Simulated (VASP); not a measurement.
# Ni in VASP: single point with LDA

Aim: the single point of Ni with LDA.

Program: VASP 6.6.1. These are calculated values, not measurements. Logs are shortened: lines on timing, memory, paths and dates and some standing lists are left out, and cuts for length are marked.

**1. The cell of the first run**

The cell holds a slab with vacuum, 6 atoms: a = 2.422 Å, b = 2.422 Å, c = 25.887 Å, α = 90.00°, β = 90.00°, γ = 120.00°.

**2. Single point, LDA, collinear spin, ferromagnetic start**

File POSCAR:

```
Ni
1.0
    2.4218948118      0.0000000000      0.0000000000
   -1.2109474059      2.0974224323      0.0000000000
    0.0000000000      0.0000000000     25.8873000000
Ni
6
Direct
    0.1666666665      0.3333333335      0.3090309887
    0.5000000005      0.9999999995      0.3854185931
    0.8333333335      0.6666666665      0.4618061975
    0.1666666665      0.3333333335      0.5381938019
    0.5000000005      0.9999999995      0.6145814069
    0.8333333335      0.6666666665      0.6909690113
```

File INCAR.step1:

```
  PREC = Accurate
  ENCUT = 520
  EDIFF = 1E-6
  ISMEAR = -1
  SIGMA = 0.1
  LREAL = F
  LASPH = T
  NELM = 150
  ALGO = Normal
  ISIF = 2
  LWAVE = F
  LCHARG = T
  ISPIN = 2
  MAGMOM = 1 1 1 1 1 1
  LMAXMIX = 4
  LDIPOL = T
  IDIPOL = 3
  DIPOL = 0.5 0.5 0.500
  GGA = CA
  NBANDS = 43
  KPAR = 4
```

File KPOINTS.step1:

```
regular mesh
0
Gamma
  19 19 1
```

File INCAR.step2:

```
  PREC = Accurate
  ENCUT = 520
  EDIFF = 1E-6
  ISMEAR = -5
  SIGMA = 0.1
  LREAL = F
  LASPH = T
  NELM = 150
  ALGO = Normal
  ISIF = 2
  LWAVE = F
  LCHARG = F
  ISPIN = 2
  MAGMOM = 1 1 1 1 1 1
  LORBIT = 11
  LMAXMIX = 4
  LDIPOL = T
  IDIPOL = 3
  DIPOL = 0.5 0.5 0.500
  GGA = CA
  NEDOS = 1001
  ICHARG = 11
  KPAR = 4
```

File KPOINTS.step2:

```
regular mesh
0
Gamma
  29 29 1
```

Potentials or basis: VASP PAW LDA potentials, release 64 (Ni).

On the command line:

```console
$ cat potpaw_LDA.64/Ni/POTCAR > POTCAR
$ cp INCAR.step1 INCAR
$ cp KPOINTS.step1 KPOINTS
$ mpirun -np 4 vasp_std > vasp.out
$ cp INCAR.step2 INCAR
$ cp KPOINTS.step2 KPOINTS
$ mpirun -np 4 vasp_std > vasp.out
```

OUTCAR:

```text
PREC = Accurate
   ENCUT = 520
   EDIFF = 1E-6
   ISMEAR = -5
   LREAL = F
   LASPH = T
   NELM = 150
   ISIF = 2
   ISPIN = 2
   LORBIT = 11
   GGA = CA
   ICHARG = 11

 ion  position               nearest neighbor table
   1  0.167  0.333  0.309-   2 2.42   2 2.42   2 2.42
   2  0.500  1.000  0.385-   1 2.42   1 2.42   3 2.42   3 2.42   3 2.42   1 2.42
   3  0.833  0.667  0.462-   4 2.42   2 2.42   4 2.42   2 2.42   4 2.42   2 2.42
   4  0.167  0.333  0.538-   3 2.42   3 2.42   3 2.42   5 2.42   5 2.42   5 2.42
   5  0.500  1.000  0.615-   6 2.42   6 2.42   6 2.42   4 2.42   4 2.42   4 2.42
   6  0.833  0.667  0.691-   5 2.42   5 2.42   5 2.42

  LATTYP: Found a hexagonal cell.
 ALAT       =     2.4218948118
 C/A-ratio  =    10.6888622387

  Lattice vectors:

 A1 = (   2.4218948118,   0.0000000000,   0.0000000000)
 A2 = (  -1.2109474059,   2.0974224323,   0.0000000000)
 A3 = (   0.0000000000,   0.0000000000,  25.8873000000)

Analysis of symmetry for initial positions (statically):
=====================================================================
 Subroutine PRICEL returns:
 Original cell was already a primitive cell.

 Routine SETGRP: Setting up the symmetry group for a
 hexagonal supercell.

 Subroutine GETGRP returns: Found 12 space group operations
 (whereof  4 operations were pure point group operations)
 out of a pool of 24 trial point group operations.

The static configuration has the point symmetry C_2h.
 The point group associated with its full space group is D_3d.

Analysis of symmetry for dynamics (positions and initial velocities):
=====================================================================
 Subroutine PRICEL returns:
 Original cell was already a primitive cell.

 Routine SETGRP: Setting up the symmetry group for a
 hexagonal supercell.

 Subroutine GETGRP returns: Found 12 space group operations
 (whereof  4 operations were pure point group operations)
 out of a pool of 24 trial point group operations.

The dynamic configuration has the point symmetry C_2h.
 The point group associated with its full space group is D_3d.

Analysis of structural, dynamic, and magnetic symmetry:
=====================================================================
 Subroutine PRICEL returns:
 Original cell was already a primitive cell.

 Routine SETGRP: Setting up the symmetry group for a
 hexagonal supercell.

 Subroutine GETGRP returns: Found 12 space group operations
 (whereof  4 operations were pure point group operations)
 out of a pool of 24 trial point group operations.

The overall configuration has the point symmetry C_2h.
 The point group associated with its full space group is D_3d.

 Subroutine INISYM returns: Found 12 space group operations
 (whereof  4 operations are pure point group operations),
 and found     1 'primitive' translations

----------------------------------------------------------------------------------------

                                     Primitive cell

  volume of cell :     131.5007

  direct lattice vectors                    reciprocal lattice vectors
     2.421894812  0.000000000  0.000000000     0.412899848  0.238387838  0.000000000
    -1.210947406  2.097422432  0.000000000     0.000000000  0.476775677  0.000000000
     0.000000000  0.000000000 25.887300000     0.000000000  0.000000000  0.038628980

  length of vectors
     2.421894812  2.421894812 25.887300000     0.476775677  0.476775677  0.038628980

  position of ions in fractional coordinates (direct lattice)
     0.166666666  0.333333334  0.309030989
     0.500000001  0.999999999  0.385418593
     0.833333334  0.666666666  0.461806198
     0.166666666  0.333333334  0.538193802
     0.500000001  0.999999999  0.614581407
     0.833333334  0.666666666  0.690969011

  ion indices of the primitive-cell ions
   primitive index   ion index
                 1           1
                 2           2
                 3           3
                 4           4
                 5           5
                 6           6

----------------------------------------------------------------------------------------

 KPOINTS: regular mesh

Automatic generation of k-mesh.
 Grid dimensions read from file:
 generate k-points for:   29   29    1

 Generating k-lattice:

  Cartesian coordinates                     Fractional coordinates (reciprocal lattice)
     0.014237926  0.008220270  0.000000000     0.034482759  0.000000000  0.000000000
     0.000000000  0.016440541  0.000000000     0.000000000  0.034482759  0.000000000
     0.000000000  0.000000000  0.038628980     0.000000000  0.000000000  1.000000000

  Length of vectors
     0.016440541  0.016440541  0.038628980

  Shift w.r.t. Gamma in fractional coordinates (k-lattice)
     0.000000000  0.000000000  0.000000000

 TETIRR: Found    435 inequivalent tetrahedra from     5046

 Subroutine IBZKPT returns following result:
 ===========================================

 Found     85 irreducible k-points:

 Following reciprocal coordinates:
            Coordinates               Weight
  0.000000  0.000000  0.000000      1.000000
  0.034483  0.000000  0.000000      6.000000
  0.068966  0.000000  0.000000      6.000000
  0.103448  0.000000  0.000000      6.000000
  0.137931  0.000000  0.000000      6.000000
  0.172414  0.000000  0.000000      6.000000
[... 16 lines left out ...]
  0.275862  0.034483  0.000000     12.000000
  0.310345  0.034483  0.000000     12.000000
 [... further k-points ...]
   k-points           NKPTS =     85   k-points in BZ     NKDIM =     85   number of bands    NBANDS=     39
   number of dos      NEDOS =   1001   number of ions     NIONS =      6
   total plane-waves  NPLWV =  63504
   dimension x,y,z NGX =    18 NGY =   18 NGZ =  196
   dimension x,y,z NGXF=    36 NGYF=   36 NGZF=  392
   ions per type =               6
   NGX,Y,Z   is equivalent  to a cutoff of  12.36, 12.36, 12.59 a.u.
   NGXF,Y,Z  is equivalent  to a cutoff of  24.71, 24.71, 25.17 a.u.
 SYSTEM =  unknown system
   PREC   = accura    normal or accurate (medium, high low for compatibility)
   ISTART =      0    job   : 0-new  1-cont  2-samecut
   ICHARG =     11    charge: 1-file 2-atom 10-const
   ISPIN  =      2    spin polarized calculation?
   LNONCOLLINEAR =      F non collinear calculations
   LSORBIT =      F    spin-orbit coupling
   LASPH  =      T    aspherical Exc in radial PAW
   ENCUT  =  520.0 eV  38.22 Ry    6.18 a.u.   4.50  4.50 48.13*2*pi/ulx,y,z
   NELM   =    150;   NELMIN=  2; NELMDL=  0     # of ELM steps
   EDIFF  = 0.1E-05   stopping-criterion for ELM
   LREAL  =      F    real-space projection
   EDIFFG = 0.1E-04   stopping-criterion for IOM
   NSW    =      0    number of steps for IOM
   IBRION =     -1    ionic relax: 0-MD 1-quasi-New 2-CG
   NFREE  =      0    steps in history (QN), initial steepest desc. (CG)
   ISIF   =      2    stress and relaxation
   ISYM   =      2    0-nonsym 1-usesym 2-fastsym
   POTIM  = 0.5000    time-step for ionic-motion
   TEBEG  =    0.0;   TEEND  =   0.0 temperature during run
   PSTRESS=    0.0 pullay stress
   NELECT =      60.0000    total number of electrons
   NUPDOWN=      -1.0000    fix difference up-down
   EMIN   =  10.00;   EMAX   =-10.00  energy-range for DOS
   EFERMI =   0.00;   METHOD = LEGACY
   ISMEAR =    -5;   SIGMA  =   0.10  broadening in eV -4-tet -1-fermi 0-gaus
   EFERMI_NEDOS =   21; number of points for ismear=-14 and -15
   IALGO  =     38    algorithm
   IMIX   =      4    mixing-type and parameters
     AMIX     =   0.40;   BMIX     =  1.00
     AMIX_MAG =   1.60;   BMIX_MAG =  1.00
  volume/ion in A,a.u.               =      21.92       147.90
  Fermi-wavevector in a.u.,A,eV,Ry     =   1.260325  2.381669 21.611759  1.588419
  Thomas-Fermi vector in A             =   2.393840
   LORBIT       =     11    0 simple, 1 ext, 2 COOP (PROOUT), +10 PAW based schemes
   GGA     = CA    functional components
   LHFCALC =     F    Hartree Fock is set to
   AEXX    =    0.0000 exact exchange contribution
   IVDW    =     0    specifies the selected vdW correction
   LEPSILON=     F    determine dielectric tensor
   LRPA    =     F    only Hartree local field effects (RPA)
 spin polarized calculation
 Fermi weights with tetrahedron method with Bloechl corrections
  energy-cutoff  :      520.00
  volume of cell :      131.50
 maximum number of plane-waves:      3607
 NGX is ok and might be reduce to    18

 number of electron      59.9999921 magnetization       3.4623688

 dipolmoment           0.000000      0.000000     -0.000000 electrons x Angstroem

 Free energy of the ion-electron system (eV)
  ---------------------------------------------------
  ext. energy  EPLUGINS =         0.00000000
  ---------------------------------------------------
  free energy    TOTEN  =       -37.87666204 eV

  energy without entropy =      -37.87666204  energy(sigma->0) =      -37.87666204

 E-fermi :   1.7606     XC(G=0):  -7.2442

 val. band max:        1.7865999779   @ k =   0.0000   0.0000   0.0000
 cond. band min:       1.7604484408   @ k =   0.3448   0.0345   0.0000
 fundamental gap:     -0.0261515371
 Fermi energy:         1.7605744963

 spin component 1

 k-point     1 :       0.0000    0.0000    0.0000
  band No.  band energies     occupation
      1      -7.5536      1.00000
      2      -6.8215      1.00000
      3      -5.7239      1.00000
      4      -4.5174      1.00000
      5      -3.6854      1.00000
      6      -3.4757      1.00000
[... 31 lines left out ...]
     38       6.9280      0.00000
     39       6.9905      0.00000
[... 964 lines left out ...]
     38       9.7490      0.00000
     39      10.5211      0.00000

 [... further k-points ...]

 spin component 2

 k-point     1 :       0.0000    0.0000    0.0000
  band No.  band energies     occupation
      1      -7.5090      1.00000
      2      -6.7732      1.00000
      3      -5.6657      1.00000
      4      -4.4144      1.00000
      5      -3.4573      1.00000
      6      -3.1491      1.00000
[... 31 lines left out ...]
     38       6.9406      0.00000
     39       7.0340      0.00000
[... 964 lines left out ...]
     38       9.8554      0.00000
     39      10.5618      0.00000

 [... further k-points ...]

------------------------ aborting loop because EDIFF is reached ----------------------------------------

 vacuum level on the upper side and lower side of the slab       (xc-potential included)        -0.009        -0.009

  FORCE on cell =-STRESS in cart. coord.  units (eV):
  Direction    XX          YY          ZZ          XY          YZ          ZX
  --------------------------------------------------------------------------------------
  -------------------------------------------------------------------------------------
  Total       -3.5066849     -3.5066849     -2.3157889      0.0000000      0.0000000      0.0000000
  in kB      -42.7247358    -42.7247358    -28.2151011      0.0000000      0.0000000      0.0000000
  external PRESSURE =     -37.8881909 kB  Pullay stress =       0.0000000 kB

 VOLUME and BASIS-vectors are now :
 -----------------------------------------------------------------------------
  energy-cutoff  :      520.00
  volume of cell :      131.50
      direct lattice vectors                 reciprocal lattice vectors
     2.421894812  0.000000000  0.000000000     0.412899848  0.238387838  0.000000000
    -1.210947406  2.097422432  0.000000000     0.000000000  0.476775677  0.000000000
     0.000000000  0.000000000 25.887300000     0.000000000  0.000000000  0.038628980

 POSITION                                       TOTAL-FORCE (eV/Angst)
 -----------------------------------------------------------------------------------
     -0.00000      0.69914      7.99998        -0.000000      0.000000      0.177200
      0.00000      2.09742      9.97745         0.000000      0.000000     -0.142613
      1.21095      1.39828     11.95492         0.000000      0.000000     -0.040927
     -0.00000      0.69914     13.93238         0.000000     -0.000000      0.040927
      0.00000      2.09742     15.90985         0.000000     -0.000000      0.142613
      1.21095      1.39828     17.88732         0.000000     -0.000000     -0.177200
 -----------------------------------------------------------------------------------
    total drift:                                0.000006     -0.000004     -0.000044

  FREE ENERGIE OF THE ION-ELECTRON SYSTEM (eV)
  ---------------------------------------------------
  free  energy   TOTEN  =       -37.8766620360 eV

  energy  without entropy=      -37.8766620360  energy(sigma->0) =      -37.87666204

 vacuum level on the upper side and lower side of the slab         7.247         7.247

 total charge

# of ion       s       p       d       tot
------------------------------------------
    1        0.521   0.436   8.358   9.315
    2        0.530   0.567   8.365   9.462
    3        0.535   0.571   8.352   9.458
    4        0.535   0.571   8.352   9.458
    5        0.530   0.567   8.365   9.462
    6        0.521   0.436   8.358   9.315
--------------------------------------------------
tot          3.171   3.149  50.150  56.469

 magnetization (x)

# of ion       s       p       d       tot
------------------------------------------
    1       -0.004  -0.017   0.618   0.597
    2       -0.005  -0.019   0.640   0.616
    3       -0.005  -0.019   0.610   0.587
    4       -0.005  -0.019   0.610   0.587
    5       -0.005  -0.019   0.640   0.616
    6       -0.004  -0.017   0.618   0.597
--------------------------------------------------
tot         -0.029  -0.109   3.735   3.597
```

Wall time 15 min (4 MPI ranks of Oxide Virtual Turin-like, shared host); peak memory 0.59 GiB.

What came out:

```yaml
Net_moment: 3.46 μB per cell
Site_moments: Ni +0.60, +0.62, +0.59 (each value once) μB
Valence_electrons_inside_the_program's_atomic_spheres: Ni 9.31, 9.46 (each value once)
```
